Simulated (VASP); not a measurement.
# AcNiGe (P-6m2) in VASP: further runs, part 3 of 3

VASP 6.6.1.

**5. Single point, LDA, collinear spin (24.27 Å³/atom)**

This run uses another cell than the first one, of 24.27 Å³/atom.

Contents of INCAR:

```
ALGO = Normal
EDIFF = 1E-6
ENCUT = 520
ISIF = 2
ISMEAR = 0
ISPIN = 2
LASPH = True
LCHARG = True
LELF = True
LMAXMIX = 6
LORBIT = 11
LREAL = False
LVHAR = True
LWAVE = False
MAGMOM = 0 0.05 0
NBANDS = 28
NELM = 150
PREC = Accurate
SIGMA = 0.05
```

Contents of KPOINTS:

```
k-points
0
Gamma
  6 6 4
```

Contents of POSCAR:

```
AcNiGe
1.0
    4.2580828353      0.0000000000      0.0000000000
   -2.1290414176      3.6876079068      0.0000000000
    0.0000000000      0.0000000000      4.6365782193
Ac Ni Ge
1 1 1
Direct
    0.0000000000      0.0000000000      0.0000000000
    0.6666666667      0.3333333333      0.5000000000
    0.3333333333      0.6666666667      0.5000000000
```

Potentials or basis: VASP PAW LDA potentials, release 64 (Ac, Ni, Ge_d).

The run is started by

```bash
$ cat potpaw_LDA.64/Ac/POTCAR potpaw_LDA.64/Ni/POTCAR potpaw_LDA.64/Ge_d/POTCAR > POTCAR
$ mpirun -np 1 vasp_std > vasp.out
```

OUTCAR:

```text
EDIFF = 1E-6
   ENCUT = 520
   ISIF = 2
   ISMEAR = 0
   ISPIN = 2
   LASPH = True
   LORBIT = 11
   LREAL = False
   NELM = 150
   PREC = Accurate

 ion  position               nearest neighbor table
   1  0.000  0.000  0.000-   2 3.38   2 3.38   2 3.38   2 3.38   2 3.38   2 3.38
   2  0.667  0.333  0.500-   3 2.46   3 2.46   3 2.46   1 3.38   1 3.38   1 3.38   1 3.38   1 3.38
                             1 3.38
   3  0.333  0.667  0.500-   2 2.46   2 2.46   2 2.46

  LATTYP: Found a hexagonal cell.
 ALAT       =     4.2580828353
 C/A-ratio  =     1.0888886850

  Lattice vectors:

 A1 = (   4.2580828353,   0.0000000000,   0.0000000000)
 A2 = (  -2.1290414176,   3.6876079068,   0.0000000000)
 A3 = (   0.0000000000,   0.0000000000,   4.6365782193)

Analysis of symmetry for initial positions (statically):
=====================================================================
 Subroutine PRICEL returns:
 Original cell was already a primitive cell.

 Routine SETGRP: Setting up the symmetry group for a
 hexagonal supercell.

 Subroutine GETGRP returns: Found 12 space group operations
 (whereof 12 operations were pure point group operations)
 out of a pool of 24 trial point group operations.

The static configuration has the point symmetry D_3h.

Analysis of symmetry for dynamics (positions and initial velocities):
=====================================================================
 Subroutine PRICEL returns:
 Original cell was already a primitive cell.

 Routine SETGRP: Setting up the symmetry group for a
 hexagonal supercell.

 Subroutine GETGRP returns: Found 12 space group operations
 (whereof 12 operations were pure point group operations)
 out of a pool of 24 trial point group operations.
[... 158 lines left out ...]
  ext. energy  EPLUGINS =         0.00000000
  ---------------------------------------------------
  free energy    TOTEN  =       -18.15987951 eV

  energy without entropy =      -18.15467510  energy(sigma->0) =      -18.15727730

 E-fermi :   6.1918     XC(G=0): -10.7878

 val. band max:        6.1695758887   @ k =   0.1667   0.1667   0.0000
 cond. band min:       6.1974479504   @ k =   0.3333   0.3333   0.2500
 fundamental gap:      0.0278720617
 Fermi energy:         6.1917537800

 spin component 1

 k-point     1 :       0.0000    0.0000    0.0000
  band No.  band energies     occupation
      1     -28.6835      1.00000
      2     -17.5315      1.00000
      3     -17.5235      1.00000
      4     -17.5235      1.00000
      5     -17.5202      1.00000
      6     -17.5202      1.00000
[... 640 lines left out ...]
     27      11.8869      0.00000
     28      12.0537      0.00000
 Fermi energy:         6.1917537800

 spin component 2

 k-point     1 :       0.0000    0.0000    0.0000
  band No.  band energies     occupation
      1     -28.6835      1.00000
      2     -17.5315      1.00000
      3     -17.5235      1.00000
      4     -17.5235      1.00000
      5     -17.5202      1.00000
      6     -17.5202      1.00000
[... 640 lines left out ...]
     27      11.8870      0.00000
     28      12.0537      0.00000

------------------------ aborting loop because EDIFF is reached ----------------------------------------

  FORCE on cell =-STRESS in cart. coord.  units (eV):
  Direction    XX          YY          ZZ          XY          YZ          ZX
  --------------------------------------------------------------------------------------
  -------------------------------------------------------------------------------------
  Total       -3.9457630     -3.9457630     -3.9246908     -0.0000000     -0.0000000     -0.0000000
  in kB      -86.8330667    -86.8330667    -86.3693384     -0.0000000     -0.0000000     -0.0000000
  external PRESSURE =     -86.6784906 kB  Pullay stress =       0.0000000 kB

 VOLUME and BASIS-vectors are now :
 -----------------------------------------------------------------------------
  energy-cutoff  :      520.00
  volume of cell :       72.80
      direct lattice vectors                 reciprocal lattice vectors
     4.258082835  0.000000000  0.000000000     0.234847474  0.135589253  0.000000000
    -2.129041418  3.687607907  0.000000000     0.000000000  0.271178505  0.000000000
     0.000000000  0.000000000  4.636578219     0.000000000  0.000000000  0.215676292

 POSITION                                       TOTAL-FORCE (eV/Angst)
 -----------------------------------------------------------------------------------
      0.00000      0.00000      0.00000         0.000000      0.000000      0.000000
      2.12904      1.22920      2.31829         0.000000     -0.000000      0.000000
     -0.00000      2.45841      2.31829        -0.000000      0.000000      0.000000
 -----------------------------------------------------------------------------------
    total drift:                               -0.000000      0.000000     -0.000000

  FREE ENERGIE OF THE ION-ELECTRON SYSTEM (eV)
  ---------------------------------------------------
  free  energy   TOTEN  =       -18.1598795113 eV

  energy  without entropy=      -18.1546750976  energy(sigma->0) =      -18.15727730

 total charge

# of ion       s       p       d       f       tot
--------------------------------------------------
    1        2.073   5.542   0.545   0.080   8.239
    2        0.485   0.338   8.402   0.000   9.225
    3        1.142   1.236  10.009   0.000  12.387
--------------------------------------------------
tot          3.700   7.116  18.955   0.080  29.851

 magnetization (x)

# of ion       s       p       d       f       tot
--------------------------------------------------
    1       -0.000  -0.000  -0.000   0.000  -0.000
    2       -0.000  -0.000  -0.000   0.000  -0.000
    3        0.000   0.000   0.000   0.000   0.000
--------------------------------------------------
tot         -0.000  -0.000  -0.000   0.000  -0.000
```

OSZICAR:

```text
N       E                     dE             d eps       ncg     rms          rms(c)
DAV:   1     0.319352442205E+03    0.31935E+03   -0.15184E+04  2636   0.218E+03
DAV:   2     0.313980227685E+02   -0.28795E+03   -0.27375E+03  2352   0.563E+02
DAV:   3    -0.163077840399E+02   -0.47706E+02   -0.46677E+02  2624   0.154E+02
DAV:   4    -0.193980292358E+02   -0.30902E+01   -0.30554E+01  3820   0.414E+01
DAV:   5    -0.195504644121E+02   -0.15244E+00   -0.15234E+00  3732   0.679E+00    0.197E+01
DAV:   6    -0.260330983438E+02   -0.64826E+01   -0.48612E+01  2856   0.790E+01    0.257E+01
DAV:   7    -0.185212674620E+02    0.75118E+01   -0.15397E+01  3264   0.460E+01    0.718E+00
DAV:   8    -0.183338424197E+02    0.18743E+00   -0.37002E+00  3392   0.196E+01    0.795E+00
DAV:   9    -0.181764043941E+02    0.15744E+00   -0.13850E+00  3248   0.119E+01    0.181E+00
DAV:  10    -0.181653873998E+02    0.11017E-01   -0.64717E-02  3288   0.227E+00    0.957E-01
DAV:  11    -0.181609762300E+02    0.44112E-02   -0.86681E-03  3500   0.878E-01    0.399E-01
DAV:  12    -0.181605333028E+02    0.44293E-03   -0.12984E-03  3640   0.215E-01    0.301E-01
DAV:  13    -0.181599881248E+02    0.54518E-03   -0.50199E-04  3432   0.231E-01    0.131E-01
DAV:  14    -0.181598745194E+02    0.11361E-03   -0.41311E-04  3484   0.187E-01    0.132E-02
DAV:  15    -0.181598794310E+02   -0.49116E-05   -0.58154E-05  2488   0.381E-02    0.603E-03
DAV:  16    -0.181598795113E+02   -0.80259E-07   -0.29497E-06  2872   0.903E-03
   1 F= -.18159880E+02 E0= -.18157277E+02  d E =-.520441E-02  mag=    -0.0000
```

It took 49 s on 1 thread of Intel Xeon Platinum 8488C (Sapphire Rapids), shared host; peak memory 0.23 GiB.

Results:

```yaml
Free_energy: -18.1599 eV
Pressure: -8.7 GPa
Net_moment: 0.00 μB per cell
Valence_electrons_inside_the_program's_atomic_spheres: Ac 8.24; Ni 9.22; Ge 12.39
```

Caveat: the cell stands under tension; spin-orbit coupling is left out, which moves the levels of the heavy elements.

**6. Single point, LDA, collinear spin**

This run uses another cell than the first one, of 21.50 Å³/atom.

Contents of INCAR:

```
PREC     = Accurate       # precision mode
ENCUT    = 520            # plane-wave cutoff, eV
EDIFF    = 1E-6           # SCF threshold, eV
ISMEAR   = 0              # smearing method
SIGMA    = 0.05           # smearing width, eV
LREAL    = F              # projectors in reciprocal space
LASPH    = T              # aspherical terms in the spheres
NELM     = 150            # most SCF steps
ALGO     = Normal         # electronic algorithm
ISIF     = 2              # what is computed and relaxed
LWAVE    = F              # write WAVECAR
LCHARG   = F              # write CHGCAR
ISPIN    = 2              # spin polarisation
MAGMOM   = 0 0.05 0       # initial moments
LORBIT   = 11             # projections on sites
LMAXMIX  = 6              # l up to which the mixer works
NBANDS   = 28             # bands
```

Contents of KPOINTS:

```
regular mesh
0
Gamma
  10 10 8
```

Contents of POSCAR:

```
AcNiGe
1.0
    4.1018018341      0.0000000000      0.0000000000
   -2.0509009171      3.5522645896      0.0000000000
    0.0000000000      0.0000000000      4.4256763428
Ac Ni Ge
1 1 1
Direct
    0.0000000000      0.0000000000      0.0000000000
    0.6666666667      0.3333333333      0.5000000000
    0.3333333333      0.6666666667      0.5000000000
```

Potentials or basis: VASP PAW LDA potentials, release 64 (Ac, Ni, Ge_d).

The run is started by

```bash
$ cat potpaw_LDA.64/Ac/POTCAR potpaw_LDA.64/Ni/POTCAR potpaw_LDA.64/Ge_d/POTCAR > POTCAR
$ mpirun -np 1 vasp_std > vasp.out
```

It took 5.1 min on 1 thread of AMD EPYC 7R43 (Zen 3), shared host; peak memory 0.3 GiB.

It converged, with:

| Item | Value |
| --- | --- |
| Free energy | -18.4273 eV |
| Pressure | 0.5 GPa |
| Net moment | 0.00 μB per cell |
| Valence electrons inside the program's atomic spheres | Ac 8.35; Ni 9.38; Ge 12.51 |

Stress tensor (GPa, compression positive):
```
0.55 0.00 0.00
0.00 0.55 0.00
0.00 0.00 0.46
```

Levels at points of the mesh, in eV from the Fermi level:
Spin up:
```
           k point  band 14  band 15  band 16  band 17  band 18  band 19  band 20  band 21
(0.00, 0.00, 0.00)    -1.61    -1.61     0.05     0.38     0.57     0.57     2.08     4.54
(0.50, 0.00, 0.00)    -1.98    -1.75    -1.65    -0.25     0.09     0.58     2.81     4.17
(0.00, 0.00, 0.50)    -1.72    -1.72    -1.38     1.83     1.83     2.54     2.54     2.55
(0.50, 0.00, 0.50)    -1.64    -1.49    -1.36    -1.19    -0.71     1.12     3.62     4.93
```
Spin down:
```csv
k point,band 15,band 16,band 17,band 18,band 19,band 20
"(0.00, 0.00, 0.00)",-1.61,0.05,0.38,0.57,0.57,2.08
"(0.50, 0.00, 0.00)",-1.75,-1.65,-0.25,0.09,0.58,2.81
"(0.00, 0.00, 0.50)",-1.72,-1.38,1.83,1.83,2.54,2.54
"(0.50, 0.00, 0.50)",-1.49,-1.36,-1.19,-0.71,1.12,3.62
```

Caveat: spin-orbit coupling is left out, which moves the levels of the heavy elements.

**7. Overview**

```csv
task,spin,cell,k mesh,cutoff (eV),gap on the mesh (eV),pressure (GPa),moment (μB)
single point,"collinear, ferromagnetic start","a = 4.347, b = 4.347, c = 4.682 Å, angles 90.0, 90.0, 120.0°, 3 atoms",6 × 6 × 4,520,none,-11.2,0.00
single point,collinear,"a = 4.332, b = 4.332, c = 4.717 Å, angles 90.0, 90.0, 120.0°, 3 atoms",6 × 6 × 4,520,none,-11.1,0.00
relaxation of shape and atoms at fixed volume,collinear,"relaxed from a = 4.347, b = 4.347, c = 4.682 Å, angles 90.0, 90.0, 120.0°, 3 atoms",6 × 6 × 4,600,none,-11.1,0.00
single point,collinear,"a = 4.258, b = 4.258, c = 4.637 Å, angles 90.0, 90.0, 120.0°, 3 atoms",6 × 6 × 4,520,none,-8.7,0.00
single point,collinear,"a = 4.102, b = 4.102, c = 4.426 Å, angles 90.0, 90.0, 120.0°, 3 atoms",10 × 10 × 8,520,none,0.5,0.00
```

Alike in all rows: level LDA; potentials or basis VASP PAW LDA potentials, release 64 (Ac, Ni, Ge_d); smearing gaussian 0.05 eV.

Caveats: spin-orbit coupling is left out, which moves the levels of the heavy elements; the cell stands under tension (at least some runs); the moments typed at the start vanished in this run (at least some runs).

Total energies depend on the potentials used, so only differences within one code and one set of settings carry meaning.

The gap in the log of VASP goes by the Fermi energy; the results here count the filled bands.